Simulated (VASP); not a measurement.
Here is a VASP 6.6.1 calculation.

File INCAR:

```
ALGO = Normal
EDIFF = 1E-6
ENCUT = 500
GGA = PE
GGA_COMPAT = F
ISIF = 2
ISMEAR = -1
LASPH = T
LCHARG = F
LORBIT = 11
LORBMOM = T
LREAL = F
LSORBIT = T
LWAVE = F
MAGMOM = 0 0 0 0 0 0
NBANDS = 18
NELM = 200
PREC = Accurate
SIGMA = 0.1
```

File KPOINTS:

```
k-points
0
Gamma
  13 13 13
```

File POSCAR:

```
B
1.0
    0.0000000000      2.0261947002      2.0261947002
    2.0261947002      0.0000000000      2.0261947002
    2.0261947002      2.0261947002      0.0000000000
B
2
Direct
    0.1250000000      0.1250000000      0.1250000000
    0.8750000000      0.8750000000      0.8750000000
```

Potentials or basis: VASP PAW PBE potentials, release 64 (B).

Launch:

```console
$ cat potpaw_PBE.64/B/POTCAR > POTCAR
$ mpirun -np 1 vasp_ncl > vasp.out
```

Problem. Estimate the net moment.

Solution. 0.00 μB per cell.

Problem. Predict the pressure.

Solution. 0.0 GPa.

Moments on the atoms (μB; x, y, z):
```
B   0.00 0.00 0.00
B   0.00 0.00 0.00
```

The PBE single point with spin-orbit coupling behind this (2 atoms in its input) took 66 s (wall time) on one MPI rank of Intel Xeon 8481C. The host was shared, so the time is rough.
